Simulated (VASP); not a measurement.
# Mg5Te2 (P4/mmm) in VASP: notebook

Mg5Te2 is run at these levels: PBE; tasks: single point.

Everything below comes from runs of VASP 6.6.1. Logs are shortened: lines on timing, memory, paths and dates and some standing lists are left out, and cuts for length are marked.

### 1 The cell of the first run

Symmetry: P4/mmm, No. 123, tetragonal system. The conventional cell has a = 6.190 Å, b = 6.190 Å, c = 4.669 Å, α = 90.00°, β = 90.00°, γ = 90.00°. Within 3.9 Å of Mg (site symmetry m2m) lie 6 Mg at 3.00 to 3.25 Å and 4 Te at 3.20 Å. Within 4.1 Å of Mg (site symmetry 4/mmm) lie 4 Te at 3.10 Å and 8 Mg at 3.25 Å. Te (site symmetry mmm) has 10 Mg at 3.10 to 3.20 Å within 4.1 Å.

The cell was generated, and may not be a known phase.

### 2 Single point, PBE

INCAR

```
PREC = Accurate
ENCUT = 600
EDIFF = 1E-6
ISMEAR = 0
SIGMA = 0.1
LREAL = False
LASPH = True
NELM = 120
ALGO = Normal
ISIF = 2
LWAVE = False
LCHARG = False
GGA = PE
NBANDS = 20
GGA_COMPAT = False
```

KPOINTS

```
Automatic mesh
0
Gamma
  4 4 4
```

POSCAR

```
Mg5Te2
1.0
    6.1902862477      0.0000000000      0.0000000000
    0.0000000000      6.1902862477      0.0000000000
    0.0000000000      0.0000000000      4.6689449097
Mg Te
5 2
Direct
    0.7577926215      0.7577926215      0.0000000000
    0.2422073785      0.2422073785      0.0000000000
    0.2422073785      0.7577926215      0.0000000000
    0.7577926215      0.2422073785      0.0000000000
    0.5000000000      0.5000000000      0.5000000000
    0.5000000000      0.0000000000      0.5000000000
    0.0000000000      0.5000000000      0.5000000000
```

Potentials or basis: VASP PAW PBE potentials, release 64 (Mg, Te).

Started as:

```
> cat potpaw_PBE.64/Mg/POTCAR potpaw_PBE.64/Te/POTCAR > POTCAR
> mpirun -np 1 vasp_std > vasp.out
```

OUTCAR:

```text
PREC = Accurate
   ENCUT = 600
   EDIFF = 1E-6
   ISMEAR = 0
   LREAL = False
   LASPH = True
   NELM = 120
   ISIF = 2
   GGA = PE

 ion  position               nearest neighbor table
   1  0.758  0.758  0.000-   3 3.00   4 3.00   4 3.19   3 3.19   6 3.20   7 3.20   6 3.20   7 3.20
                             5 3.25   5 3.25
   2  0.242  0.242  0.000-   3 3.00   4 3.00   4 3.19   3 3.19   6 3.20   7 3.20   6 3.20   7 3.20
                             5 3.25   5 3.25
   3  0.242  0.758  0.000-   1 3.00   2 3.00   1 3.19   2 3.19   7 3.20   6 3.20   7 3.20   6 3.20
                             5 3.25   5 3.25
   4  0.758  0.242  0.000-   1 3.00   2 3.00   1 3.19   2 3.19   7 3.20   6 3.20   7 3.20   6 3.20
                             5 3.25   5 3.25
   5  0.500  0.500  0.500-   6 3.10   7 3.10   6 3.10   7 3.10   1 3.25   2 3.25   1 3.25   2 3.25
                             3 3.25   4 3.25   3 3.25   4 3.25
   6  0.500  0.000  0.500-   5 3.10   5 3.10   3 3.20   4 3.20   1 3.20   1 3.20   2 3.20   3 3.20
                             4 3.20   2 3.20
   7  0.000  0.500  0.500-   5 3.10   5 3.10   3 3.20   4 3.20   1 3.20   1 3.20   2 3.20   3 3.20
                             4 3.20   2 3.20

  LATTYP: Found a simple tetragonal cell.
 ALAT       =     6.1902862477
 C/A-ratio  =     0.7542373200

  Lattice vectors:

 A1 = (   6.1902862477,   0.0000000000,   0.0000000000)
 A2 = (   0.0000000000,   6.1902862477,   0.0000000000)
 A3 = (   0.0000000000,   0.0000000000,   4.6689449097)

Analysis of symmetry for initial positions (statically):
=====================================================================
 Subroutine PRICEL returns:
 Original cell was already a primitive cell.

 Routine SETGRP: Setting up the symmetry group for a
 simple tetragonal supercell.

 Subroutine GETGRP returns: Found 16 space group operations
 (whereof 16 operations were pure point group operations)
 out of a pool of 16 trial point group operations.

The static configuration has the point symmetry D_4h.

Analysis of symmetry for dynamics (positions and initial velocities):
=====================================================================
 Subroutine PRICEL returns:
 Original cell was already a primitive cell.

 Routine SETGRP: Setting up the symmetry group for a
 simple tetragonal supercell.

 Subroutine GETGRP returns: Found 16 space group operations
 (whereof 16 operations were pure point group operations)
 out of a pool of 16 trial point group operations.

The dynamic configuration has the point symmetry D_4h.

[... 106 lines left out ...]
   NFREE  =      0    steps in history (QN), initial steepest desc. (CG)
   ISIF   =      2    stress and relaxation
   ISYM   =      2    0-nonsym 1-usesym 2-fastsym
   POTIM  = 0.5000    time-step for ionic-motion
   TEBEG  =    0.0;   TEEND  =   0.0 temperature during run
   PSTRESS=    0.0 pullay stress
   NELECT =      22.0000    total number of electrons
   NUPDOWN=      -1.0000    fix difference up-down
   EMIN   =  10.00;   EMAX   =-10.00  energy-range for DOS
   EFERMI =   0.00;   METHOD = LEGACY
   ISMEAR =     0;   SIGMA  =   0.10  broadening in eV -4-tet -1-fermi 0-gaus
   EFERMI_NEDOS =   21; number of points for ismear=-14 and -15
   IALGO  =     38    algorithm
   IMIX   =      4    mixing-type and parameters
     AMIX     =   0.40;   BMIX     =  1.00
     AMIX_MAG =   1.60;   BMIX_MAG =  1.00
  volume/ion in A,a.u.               =      25.56       172.48
  Fermi-wavevector in a.u.,A,eV,Ry     =   0.814084  1.538395  9.017017  0.662732
  Thomas-Fermi vector in A             =   1.923926
   LORBIT       =      0    0 simple, 1 ext, 2 COOP (PROOUT), +10 PAW based schemes
   GGA     = PE    functional components
   LHFCALC =     F    Hartree Fock is set to
   AEXX    =    0.0000 exact exchange contribution
   IVDW    =     0    specifies the selected vdW correction
   LEPSILON=     F    determine dielectric tensor
   LRPA    =     F    only Hartree local field effects (RPA)
 non-spin polarized calculation
 Gauss-broadening in eV      SIGMA  =   0.10
  energy-cutoff  :      600.00
  volume of cell :      178.91
 maximum number of plane-waves:      6011
 NGX is ok and might be reduce to    50

 number of electron      21.9999998 magnetization

 Free energy of the ion-electron system (eV)
  ---------------------------------------------------
  ext. energy  EPLUGINS =         0.00000000
  ---------------------------------------------------
  free energy    TOTEN  =       -15.31157077 eV

  energy without entropy =      -15.30542522  energy(sigma->0) =      -15.30849800

 E-fermi :   4.4437     XC(G=0):  -8.7352

 val. band max:        4.3987287433   @ k =   0.2500   0.2500   0.5000
 cond. band min:       4.4633822674   @ k =   0.5000   0.5000   0.0000
 fundamental gap:      0.0646535241
 Fermi energy:         4.4436910767

 k-point     1 :       0.0000    0.0000    0.0000
  band No.  band energies     occupation
      1      -7.8442      2.00000
      2      -7.1369      2.00000
      3      -0.7363      2.00000
      4      -0.7363      2.00000
      5       0.6002      2.00000
      6       0.7894      2.00000
[... 403 lines left out ...]
     19       7.9033      0.00000
     20       8.8822      0.00000

------------------------ aborting loop because EDIFF is reached ----------------------------------------

  FORCE on cell =-STRESS in cart. coord.  units (eV):
  Direction    XX          YY          ZZ          XY          YZ          ZX
  --------------------------------------------------------------------------------------
  -------------------------------------------------------------------------------------
  Total        0.7358204      0.7358204      0.0165970      0.0000000     -0.0000000      0.0000000
  in kB        6.5893444      6.5893444      0.1486274      0.0000000     -0.0000000      0.0000000
  external PRESSURE =       4.4424388 kB  Pullay stress =       0.0000000 kB

 VOLUME and BASIS-vectors are now :
 -----------------------------------------------------------------------------
  energy-cutoff  :      600.00
  volume of cell :      178.91
      direct lattice vectors                 reciprocal lattice vectors
     6.190286248  0.000000000  0.000000000     0.161543418  0.000000000  0.000000000
     0.000000000  6.190286248  0.000000000     0.000000000  0.161543418  0.000000000
     0.000000000  0.000000000  4.668944910     0.000000000  0.000000000  0.214181152

 POSITION                                       TOTAL-FORCE (eV/Angst)
 -----------------------------------------------------------------------------------
      4.69095      4.69095      0.00000        -0.055892     -0.055892      0.000000
      1.49933      1.49933      0.00000         0.055892      0.055892     -0.000000
      1.49933      4.69095      0.00000         0.055892     -0.055892     -0.000000
      4.69095      1.49933      0.00000        -0.055892      0.055892      0.000000
      3.09514      3.09514      2.33447         0.000000      0.000000      0.000000
      3.09514      0.00000      2.33447         0.000000      0.000000      0.000000
      0.00000      3.09514      2.33447         0.000000      0.000000      0.000000
 -----------------------------------------------------------------------------------
    total drift:                               -0.000000     -0.000000     -0.000000

  FREE ENERGIE OF THE ION-ELECTRON SYSTEM (eV)
  ---------------------------------------------------
  free  energy   TOTEN  =       -15.3115707699 eV

  energy  without entropy=      -15.3054252205  energy(sigma->0) =      -15.30849800
```

OSZICAR:

```text
N       E                     dE             d eps       ncg     rms          rms(c)
DAV:   1     0.624058441388E+02    0.62406E+02   -0.77796E+03   720   0.938E+02
DAV:   2    -0.977551771311E+01   -0.72181E+02   -0.69219E+02   892   0.119E+02
DAV:   3    -0.153623413792E+02   -0.55868E+01   -0.55308E+01   912   0.321E+01
DAV:   4    -0.154749615060E+02   -0.11262E+00   -0.11256E+00   944   0.511E+00
DAV:   5    -0.154770586012E+02   -0.20971E-02   -0.20971E-02   904   0.704E-01    0.885E+00
DAV:   6    -0.153490172532E+02    0.12804E+00   -0.13927E-01   832   0.150E+00    0.556E+00
DAV:   7    -0.153171127117E+02    0.31905E-01   -0.16584E-01   904   0.156E+00    0.406E-01
DAV:   8    -0.153115345333E+02    0.55782E-02   -0.22729E-02   804   0.658E-01    0.467E-01
DAV:   9    -0.153116116936E+02   -0.77160E-04   -0.25042E-03   812   0.226E-01    0.237E-01
DAV:  10    -0.153115672676E+02    0.44426E-04   -0.21474E-04   896   0.601E-02    0.115E-01
DAV:  11    -0.153115797773E+02   -0.12510E-04   -0.10546E-04   800   0.422E-02    0.219E-01
DAV:  12    -0.153115703234E+02    0.94539E-05   -0.22024E-05   804   0.186E-02    0.376E-02
DAV:  13    -0.153115707699E+02   -0.44651E-06   -0.66901E-06   828   0.931E-03
   1 F= -.15311571E+02 E0= -.15308498E+02  d E =-.614555E-02
```

Run time: 50 s. Hardware: 1 thread of Intel Xeon 8481C, shared host; peak memory 0.33 GiB.

What came out:

| Item | Value |
| --- | --- |
| Free energy | -15.3116 eV |
| Pressure | 0.4 GPa |
| Largest force | 0.079 eV/Å |
| Band gap on the k mesh | zero (bands 11 and 12 overlap by 2.98 eV) |

Forces on the atoms (eV/Å):
```
Mg  -0.056 -0.056  0.000
Mg   0.056  0.056  0.000
Mg   0.056 -0.056  0.000
Mg  -0.056  0.056  0.000
Mg   0.000  0.000  0.000
Te   0.000  0.000  0.000
Te   0.000  0.000  0.000
```

Levels at points of the mesh, in eV from the Fermi level:
```csv
k point,band 7,band 8,band 9,band 10,band 11,band 12,band 13,band 14,band 15,band 16
"(0.00, 0.00, 0.00)",-2.84,-2.84,-2.65,-2.50,0.37,0.79,0.94,2.06,2.06,2.52
"(0.50, 0.00, 0.00)",-3.21,-3.15,-1.55,-1.29,-0.15,0.24,1.71,2.39,2.58,2.64
"(0.50, 0.50, 0.00)",-2.73,-2.15,-1.46,-1.46,-0.42,0.02,0.57,1.24,1.24,2.02
"(0.00, 0.00, 0.50)",-2.34,-2.34,-1.58,-1.58,-1.54,-1.46,0.15,1.31,1.31,1.47
"(0.50, 0.00, 0.50)",-3.32,-3.20,-2.16,-1.56,-0.80,-0.47,0.99,2.42,2.44,2.74
"(0.50, 0.50, 0.50)",-3.68,-3.02,-2.39,-1.74,1.52,1.52,2.55,2.55,2.69,2.70
```

Caveat: spin-orbit coupling is left out, which moves the levels of the heavy elements.

### 3 Single point, PBE

This run uses another cell than the first one, of 25.94 Å³/atom.

INCAR

```
SYSTEM = Mg5Te2
PREC = Accurate ; ENCUT = 600
EDIFF = 1E-6 ; ISMEAR = 0
SIGMA = 0.1 ; LREAL = .False.
LASPH = .True. ; NELM = 120
ALGO = Normal ; ISIF = 2
LWAVE = .False. ; LCHARG = .False.
GGA = PE ; NBANDS = 20
GGA_COMPAT = .False.
```

KPOINTS

```
Automatic mesh
0
Gamma
  4 4 2
  0 0 0
```

POSCAR

```
Mg5Te2
1.0
    4.5359200313      0.0000000000      0.0000000000
    0.0000000000      4.5359200313      0.0000000000
    0.0000000000      0.0000000000      8.8244808504
Mg Te
5 2
Direct
    0.0000000000      0.5000000000      0.7373863229
    0.5000000000      0.0000000000      0.7373863229
    0.0000000000      0.5000000000      0.2626136771
    0.5000000000      0.0000000000      0.2626136771
    0.0000000000      0.0000000000      0.0000000000
    0.5000000000      0.5000000000      0.0000000000
    0.5000000000      0.5000000000      0.5000000000
```

Potentials or basis: VASP PAW PBE potentials, release 64 (Mg, Te).

Started as:

```
> cat potpaw_PBE.64/Mg/POTCAR potpaw_PBE.64/Te/POTCAR > POTCAR
> mpirun -np 1 vasp_std > vasp.out
```

Run time: 59 s. Hardware: 1 thread of Intel Xeon (Emerald Rapids), shared host; peak memory 0.31 GiB.

The run converged. Its results:

```yaml
Free_energy: -15.5048 eV
Pressure: 0.1 GPa
Largest_force: 0.063 eV/Å
Band_gap_on_the_k_mesh: zero (bands 11 and 12 overlap by 1.88 eV)
```

Forces in eV/Å, atoms in the order of the input:
```
Mg   0.000  0.000  0.063
Mg   0.000  0.000  0.063
Mg   0.000  0.000 -0.063
Mg   0.000  0.000 -0.063
Mg   0.000  0.000  0.000
Te   0.000  0.000  0.000
Te   0.000  0.000  0.000
```

Stress tensor (GPa, compression positive):
```
-0.40  0.00  0.00
 0.00 -0.40  0.00
 0.00  0.00  1.04
```

Levels at points of the mesh, in eV from the Fermi level:
| k point | band 7 | band 8 | band 9 | band 10 | band 11 | band 12 | band 13 | band 14 | band 15 | band 16 |
| --- | --- | --- | --- | --- | --- | --- | --- | --- | --- | --- |
| (0.00, 0.00, 0.00) | -3.26 | -2.68 | -2.68 | -0.59 | -0.11 | 0.29 | 1.04 | 1.04 | 1.28 | 1.73 |
| (0.50, 0.00, 0.00) | -2.92 | -2.83 | -2.39 | -1.31 | -0.04 | 1.11 | 1.30 | 1.87 | 2.01 | 2.32 |
| (0.50, 0.50, 0.00) | -4.37 | -3.09 | -2.47 | -1.64 | -1.64 | -1.37 | 0.11 | 0.89 | 2.44 | 2.44 |
| (0.00, 0.00, 0.50) | -2.90 | -2.90 | -2.50 | -1.15 | 0.51 | 1.08 | 1.59 | 2.03 | 2.08 | 2.08 |
| (0.50, 0.00, 0.50) | -2.77 | -2.60 | -1.95 | -1.50 | -0.18 | 0.64 | 1.40 | 1.57 | 2.49 | 2.99 |
| (0.50, 0.50, 0.50) | -4.13 | -3.87 | -3.01 | -1.79 | -0.33 | -0.33 | -0.09 | -0.09 | 1.54 | 1.92 |

Caveat: spin-orbit coupling is left out, which moves the levels of the heavy elements.

The gap in the log of VASP goes by the Fermi energy; the results here count the filled bands.